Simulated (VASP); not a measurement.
# SrTe (Fm-3m) in VASP: settings compared

SrTe is run at these levels: PBEsol, PBE; tasks: single point.

Everything below comes from runs of VASP 6.6.1. Logs are shortened: lines on timing, memory, paths and dates and some standing lists are left out, and cuts for length are marked.

### Step 1. The cell of the first run

It takes space group Fm-3m (No. 225, cubic). The conventional cell has a = 6.706 Å, b = 6.706 Å, c = 6.706 Å, α = 90.00°, β = 90.00°, γ = 90.00°. Sr (site symmetry m-3m) has 6 Te at 3.35 Å within 4.4 Å. Within 4.4 Å of Te (site symmetry m-3m) lie 6 Sr at 3.35 Å.

### Step 2. Single point, PBEsol

INCAR reads:

```
PREC     = Accurate       # precision mode
ENCUT    = 500            # plane-wave cutoff, eV
EDIFF    = 1E-6           # SCF threshold, eV
ISMEAR   = 0              # smearing method
SIGMA    = 0.01           # smearing width, eV
LREAL    = False          # projectors in reciprocal space
LASPH    = True           # aspherical terms in the spheres
NELM     = 120            # most SCF steps
ALGO     = Normal         # electronic algorithm
ISIF     = 2              # what is computed and relaxed
LWAVE    = False          # write WAVECAR
LCHARG   = False          # write CHGCAR
GGA      = PS             # functional
NBANDS   = 15             # bands
GGA_COMPAT= False
```

KPOINTS reads:

```
Automatic mesh
0
Gamma
  2 2 2
```

POSCAR reads:

```
SrTe
1.0
    0.0000000000      3.3527582055      3.3527582055
    3.3527582055      0.0000000000      3.3527582055
    3.3527582055      3.3527582055      0.0000000000
Sr Te
1 1
Direct
    0.0000000000      0.0000000000      0.0000000000
    0.5000000000      0.5000000000      0.5000000000
```

Potentials or basis: VASP PAW PBE potentials, release 64 (Sr_sv, Te).

The run is started by

```sh
cat potpaw_PBE.64/Sr_sv/POTCAR potpaw_PBE.64/Te/POTCAR > POTCAR
mpirun -np 1 vasp_std > vasp.out
```

OUTCAR:

```text
PREC = Accurate
   ENCUT = 500
   EDIFF = 1E-6
   ISMEAR = 0
   LREAL = False
   LASPH = True
   NELM = 120
   ISIF = 2
   GGA = PS

 ion  position               nearest neighbor table
   1  0.000  0.000  0.000-   2 3.35   2 3.35   2 3.35   2 3.35   2 3.35   2 3.35
   2  0.500  0.500  0.500-   1 3.35   1 3.35   1 3.35   1 3.35   1 3.35   1 3.35

  LATTYP: Found a face centered cubic cell.
 ALAT       =     6.7055164110

  Lattice vectors:

 A1 = (   0.0000000000,   3.3527582055,   3.3527582055)
 A2 = (   3.3527582055,   0.0000000000,   3.3527582055)
 A3 = (   3.3527582055,   3.3527582055,   0.0000000000)

Analysis of symmetry for initial positions (statically):
=====================================================================
 Subroutine PRICEL returns:
 Original cell was already a primitive cell.

 Routine SETGRP: Setting up the symmetry group for a
 face centered cubic supercell.

 Subroutine GETGRP returns: Found 48 space group operations
 (whereof 48 operations were pure point group operations)
 out of a pool of 48 trial point group operations.

The static configuration has the point symmetry O_h .

Analysis of symmetry for dynamics (positions and initial velocities):
=====================================================================
 Subroutine PRICEL returns:
 Original cell was already a primitive cell.

 Routine SETGRP: Setting up the symmetry group for a
 face centered cubic supercell.

 Subroutine GETGRP returns: Found 48 space group operations
 (whereof 48 operations were pure point group operations)
 out of a pool of 48 trial point group operations.

The dynamic configuration has the point symmetry O_h .

 Subroutine INISYM returns: Found 48 space group operations
 (whereof 48 operations are pure point group operations),
 and found     1 'primitive' translations

----------------------------------------------------------------------------------------

                                     Primitive cell

  volume of cell :      75.3766

  direct lattice vectors                    reciprocal lattice vectors
     0.000000000  3.352758205  3.352758205    -0.149130945  0.149130945  0.149130945
     3.352758205  0.000000000  3.352758205     0.149130945 -0.149130945  0.149130945
     3.352758205  3.352758205  0.000000000     0.149130945  0.149130945 -0.149130945

  length of vectors
     4.741516126  4.741516126  4.741516126     0.258302374  0.258302374  0.258302374

  position of ions in fractional coordinates (direct lattice)
     0.000000000  0.000000000  0.000000000
     0.500000000  0.500000000  0.500000000

  ion indices of the primitive-cell ions
   primitive index   ion index
                 1           1
                 2           2

----------------------------------------------------------------------------------------

 KPOINTS: Automatic mesh

Automatic generation of k-mesh.
 Grid dimensions read from file:
 generate k-points for:    2    2    2

 Generating k-lattice:

  Cartesian coordinates                     Fractional coordinates (reciprocal lattice)
    -0.074565473  0.074565473  0.074565473     0.500000000  0.000000000  0.000000000
     0.074565473 -0.074565473  0.074565473     0.000000000  0.500000000  0.000000000
     0.074565473  0.074565473 -0.074565473     0.000000000  0.000000000  0.500000000

  Length of vectors
     0.129151187  0.129151187  0.129151187

  Shift w.r.t. Gamma in fractional coordinates (k-lattice)
     0.000000000  0.000000000  0.000000000

 Subroutine IBZKPT returns following result:
 ===========================================

 Found      3 irreducible k-points:

 Following reciprocal coordinates:
            Coordinates               Weight
  0.000000  0.000000  0.000000      1.000000
  0.500000  0.000000  0.000000      4.000000
  0.500000  0.500000  0.000000      3.000000
   k-points           NKPTS =      3   k-points in BZ     NKDIM =      3   number of bands    NBANDS=     15
   number of dos      NEDOS =    301   number of ions     NIONS =      2
   total plane-waves  NPLWV =  46656
   dimension x,y,z NGX =    36 NGY =   36 NGZ =   36
   dimension x,y,z NGXF=    72 NGYF=   72 NGZF=   72
   ions per type =               1   1
   NGX,Y,Z   is equivalent  to a cutoff of  12.62, 12.62, 12.62 a.u.
   NGXF,Y,Z  is equivalent  to a cutoff of  25.24, 25.24, 25.24 a.u.
 SYSTEM =  unknown system
   PREC   = accura    normal or accurate (medium, high low for compatibility)
   ISTART =      0    job   : 0-new  1-cont  2-samecut
   ICHARG =      2    charge: 1-file 2-atom 10-const
   ISPIN  =      1    spin polarized calculation?
   LNONCOLLINEAR =      F non collinear calculations
   LSORBIT =      F    spin-orbit coupling
   LASPH  =      T    aspherical Exc in radial PAW
   ENCUT  =  500.0 eV  36.75 Ry    6.06 a.u.   8.64  8.64  8.64*2*pi/ulx,y,z
   NELM   =    120;   NELMIN=  2; NELMDL= -5     # of ELM steps
   EDIFF  = 0.1E-05   stopping-criterion for ELM
   LREAL  =      F    real-space projection
   EDIFFG = 0.1E-04   stopping-criterion for IOM
   NSW    =      0    number of steps for IOM
   IBRION =     -1    ionic relax: 0-MD 1-quasi-New 2-CG
   NFREE  =      0    steps in history (QN), initial steepest desc. (CG)
   ISIF   =      2    stress and relaxation
   ISYM   =      2    0-nonsym 1-usesym 2-fastsym
   POTIM  = 0.5000    time-step for ionic-motion
   TEBEG  =    0.0;   TEEND  =   0.0 temperature during run
   PSTRESS=    0.0 pullay stress
   NELECT =      16.0000    total number of electrons
   NUPDOWN=      -1.0000    fix difference up-down
   EMIN   =  10.00;   EMAX   =-10.00  energy-range for DOS
   EFERMI =   0.00;   METHOD = LEGACY
   ISMEAR =     0;   SIGMA  =   0.01  broadening in eV -4-tet -1-fermi 0-gaus
   EFERMI_NEDOS =   21; number of points for ismear=-14 and -15
   IALGO  =     38    algorithm
   IMIX   =      4    mixing-type and parameters
     AMIX     =   0.40;   BMIX     =  1.00
     AMIX_MAG =   1.60;   BMIX_MAG =  1.00
  volume/ion in A,a.u.               =      37.69       254.33
  Fermi-wavevector in a.u.,A,eV,Ry     =   0.976568  1.845446 12.975679  0.953686
  Thomas-Fermi vector in A             =   2.107197
   LORBIT       =      0    0 simple, 1 ext, 2 COOP (PROOUT), +10 PAW based schemes
   GGA     = PS    functional components
   LHFCALC =     F    Hartree Fock is set to
   AEXX    =    0.0000 exact exchange contribution
   IVDW    =     0    specifies the selected vdW correction
   LEPSILON=     F    determine dielectric tensor
   LRPA    =     F    only Hartree local field effects (RPA)
 non-spin polarized calculation
 Gauss-broadening in eV      SIGMA  =   0.01
  energy-cutoff  :      500.00
  volume of cell :       75.38
 maximum number of plane-waves:      1924
 NGX is ok and might be reduce to    36
   NGX = 17   NGY = 17   NGZ = 17

 number of electron      16.0000000 magnetization

 Free energy of the ion-electron system (eV)
  ---------------------------------------------------
  ext. energy  EPLUGINS =         0.00000000
  ---------------------------------------------------
  free energy    TOTEN  =        -8.19991306 eV

  energy without entropy =       -8.19991306  energy(sigma->0) =       -8.19991306

 E-fermi :   2.8904     XC(G=0):  -8.5229

 val. band max:        2.8022326261   @ k =   0.0000   0.0000   0.0000
 cond. band min:       4.2940425033   @ k =   0.5000   0.5000   0.0000
 fundamental gap:      1.4918098772
 Fermi energy:         2.8903703235

 k-point     1 :       0.0000    0.0000    0.0000
  band No.  band energies     occupation
      1     -32.1320      2.00000
      2     -14.1300      2.00000
      3     -14.1300      2.00000
      4     -14.1300      2.00000
      5      -7.1103      2.00000
      6       2.8022      2.00000
      7       2.8022      2.00000
      8       2.8022      2.00000
      9       5.3317      0.00000
     10       5.8385      0.00000
     11       5.8385      0.00000
     12       5.8385      0.00000
     13       6.4850      0.00000
     14       6.4850      0.00000
     15      10.0404      0.00000

 k-point     2 :       0.5000    0.0000    0.0000
  band No.  band energies     occupation
      1     -32.1282      2.00000
      2     -14.2440      2.00000
      3     -14.1356      2.00000
      4     -14.1356      2.00000
      5      -6.4838      2.00000
      6      -0.0920      2.00000
      7       1.6736      2.00000
      8       1.6736      2.00000
      9       6.4263      0.00000
     10       7.6768      0.00000
     11       7.8428      0.00000
     12       7.8428      0.00000
     13       9.2373      0.00000
     14       9.2373      0.00000
     15      10.3629      0.00000

 k-point     3 :       0.5000    0.5000    0.0000
  band No.  band energies     occupation
      1     -32.1268      2.00000
      2     -14.2088      2.00000
      3     -14.1619      2.00000
      4     -14.1619      2.00000
      5      -6.6552      2.00000
      6       0.7698      2.00000
      7       2.0385      2.00000
      8       2.0385      2.00000
      9       4.2940      0.00000
     10       6.3790      0.00000
     11       7.3681      0.00000
     12       8.5839      0.00000
     13       8.6241      0.00000
     14       8.6241      0.00000
     15      11.1634      0.00000

------------------------ aborting loop because EDIFF is reached ----------------------------------------

  FORCE on cell =-STRESS in cart. coord.  units (eV):
  Direction    XX          YY          ZZ          XY          YZ          ZX
  --------------------------------------------------------------------------------------
  -------------------------------------------------------------------------------------
  Total        0.3814113      0.3814113      0.3814113      0.0000000     -0.0000000      0.0000000
  in kB        8.1071353      8.1071353      8.1071353      0.0000000     -0.0000000      0.0000000
  external PRESSURE =       8.1071353 kB  Pullay stress =       0.0000000 kB

 VOLUME and BASIS-vectors are now :
 -----------------------------------------------------------------------------
  energy-cutoff  :      500.00
  volume of cell :       75.38
      direct lattice vectors                 reciprocal lattice vectors
     0.000000000  3.352758205  3.352758205    -0.149130945  0.149130945  0.149130945
     3.352758205  0.000000000  3.352758205     0.149130945 -0.149130945  0.149130945
     3.352758205  3.352758205  0.000000000     0.149130945  0.149130945 -0.149130945

 POSITION                                       TOTAL-FORCE (eV/Angst)
 -----------------------------------------------------------------------------------
      0.00000      0.00000      0.00000         0.000000      0.000000      0.000000
      3.35276      3.35276      3.35276        -0.000000     -0.000000     -0.000000
 -----------------------------------------------------------------------------------
    total drift:                                0.000000      0.000000      0.000000

  FREE ENERGIE OF THE ION-ELECTRON SYSTEM (eV)
  ---------------------------------------------------
  free  energy   TOTEN  =        -8.1999130598 eV

  energy  without entropy=       -8.1999130598  energy(sigma->0) =       -8.19991306
```

Run time: 14 s. Hardware: 1 thread of Intel Xeon 8259CL, shared host; peak memory 0.2 GiB.

What came out:

| Property | Result |
| --- | --- |
| Free energy | -8.1999 eV |
| Pressure | 0.8 GPa |
| Band gap on the k mesh | 1.49 eV, indirect (least direct gap 2.26 eV) |

Levels at points of the mesh, in eV from the valence-band top:
```tsv
k point	band 6	band 7	band 8	band 9	band 10	band 11
(0.00, 0.00, 0.00)	0.00	0.00	0.00	2.53	3.04	3.04
(0.50, 0.00, 0.00)	-2.89	-1.13	-1.13	3.62	4.87	5.04
(0.50, 0.50, 0.00)	-2.03	-0.76	-0.76	1.49	3.58	4.57
```

Caveat: the k points lie up to 0.81 Å⁻¹ apart; the PAW data sets were made with another functional, which shifts forces and pressure a little; spin-orbit coupling is left out, which moves the levels of the heavy elements. A k mesh can miss the band edges.

### Step 3. Single point, PBE

INCAR reads:

```
SYSTEM = SrTe
ALGO = Normal ; EDIFF = 1E-6
ENCUT = 500 ; GGA = PE
GGA_COMPAT = .FALSE. ; ISIF = 2
ISMEAR = 0 ; LASPH = .TRUE.
LCHARG = .FALSE. ; LREAL = .FALSE.
LWAVE = .FALSE. ; NBANDS = 15
NELM = 120 ; PREC = Accurate
SIGMA = 0.01
```

KPOINTS reads:

```
k-points
0
G
  6 6 6
  0 0 0
```

POSCAR is that of step 2.

Potentials or basis: VASP PAW PBE potentials, release 64 (Sr_sv, Te).

The run is started by

```sh
cat potpaw_PBE.64/Sr_sv/POTCAR potpaw_PBE.64/Te/POTCAR > POTCAR
mpirun -np 1 vasp_std > vasp.out
```

It took 37 s on 1 thread of Intel Xeon 8259CL, shared host; peak memory 0.21 GiB.

The run converged. Its results:

* Free energy: -8.2674 eV
* Pressure: 0.3 GPa
* Band gap on the k mesh: 1.75 eV, indirect (least direct gap 2.47 eV)

Levels at points of the mesh, in eV from the valence-band top:
| k point | band 4 | band 5 | band 6 | band 7 | band 8 | band 9 | band 10 | band 11 | band 12 | band 13 |
| --- | --- | --- | --- | --- | --- | --- | --- | --- | --- | --- |
| (0.00, 0.00, 0.00) | -16.72 | -9.92 | 0.00 | 0.00 | 0.00 | 2.76 | 3.29 | 3.29 | 3.29 | 3.91 |
| (0.50, 0.00, 0.00) | -16.73 | -9.31 | -2.77 | -1.07 | -1.07 | 3.85 | 5.12 | 5.30 | 5.30 | 6.64 |
| (0.50, 0.50, 0.00) | -16.75 | -9.48 | -1.94 | -0.73 | -0.73 | 1.75 | 3.83 | 4.79 | 6.02 | 6.09 |

Caveat: spin-orbit coupling is left out, which moves the levels of the heavy elements. A k mesh can miss the band edges.

### Step 4. Single point, PBE

INCAR reads:

```
ALGO = Normal
EDIFF = 1E-6
ENCUT = 500
GGA = PE
GGA_COMPAT = False
ISIF = 2
ISMEAR = 0
LASPH = True
LCHARG = True
LELF = True
LREAL = False
LVHAR = True
LWAVE = False
NBANDS = 15
NELM = 120
PREC = Accurate
SIGMA = 0.01
```

KPOINTS reads:

```
k-points
0
Gamma
  6 6 6
```

POSCAR is that of step 3.

The run is started by

```sh
cat potpaw_PBE.64/Sr_sv/POTCAR potpaw_PBE.64/Te/POTCAR > POTCAR
mpirun -np 1 vasp_std > vasp.out
```

Wall time 40 s (1 thread of Intel Xeon 8259CL, shared host); peak memory 0.21 GiB.

It converged, with:

```yaml
Free_energy: -8.2674 eV
Pressure: 0.3 GPa
Band_gap_on_the_k_mesh: 1.75 eV, indirect (least direct gap 2.47 eV)
```

Levels at points of the mesh, in eV from the valence-band top:
```
           k point  band 6  band 7  band 8  band 9  band 10  band 11
(0.00, 0.00, 0.00)    0.00    0.00    0.00    2.76     3.29     3.29
(0.50, 0.00, 0.00)   -2.77   -1.07   -1.07    3.85     5.12     5.30
(0.50, 0.50, 0.00)   -1.94   -0.73   -0.73    1.75     3.83     4.79
```

Caveat: spin-orbit coupling is left out, which moves the levels of the heavy elements. A k mesh can miss the band edges.
